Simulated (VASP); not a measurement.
Here is a VASP 6.6.1 calculation.

Contents of INCAR:

```
SYSTEM = MgO
PREC = Accurate ; ENCUT = 840
EDIFF = 1E-6 ; ISMEAR = 0
SIGMA = 0.01 ; LREAL = .False.
LASPH = .True. ; NELM = 120
ALGO = Normal ; ISIF = 2
LWAVE = .False. ; LCHARG = .True.
GGA = PE ; LELF = .True.
LVHAR = .True. ; NBANDS = 15
GGA_COMPAT = .False.
```

KPOINTS

```
regular mesh
0
Gamma
  8 8 8
  0 0 0
```

POSCAR

```
MgO
1.0
    0.0000000000      2.1479115743      2.1479115743
    2.1479115743      0.0000000000      2.1479115743
    2.1479115743      2.1479115743      0.0000000000
Mg O
1 1
Direct
    0.0000000000      0.0000000000      0.0000000000
    0.5000000000      0.5000000000      0.5000000000
```

Potentials or basis: VASP PAW PBE potentials, release 64 (Mg_sv, O).

The run is started by

```sh
$ cat potpaw_PBE.64/Mg_sv/POTCAR potpaw_PBE.64/O/POTCAR > POTCAR
$ mpirun -np 1 vasp_std > vasp.out
```

Problem. Estimate the pressure.

Solution. -4.1 GPa.

Problem. Estimate the band gap on the k mesh.

Solution. 4.19 eV.

Caveat: the cell stands under tension.

Run time: the PBE single point behind this (2 atoms in its input) took 25 s (wall time) on one MPI rank of Intel Xeon Platinum 8375C (Ice Lake). The host was shared with other jobs.
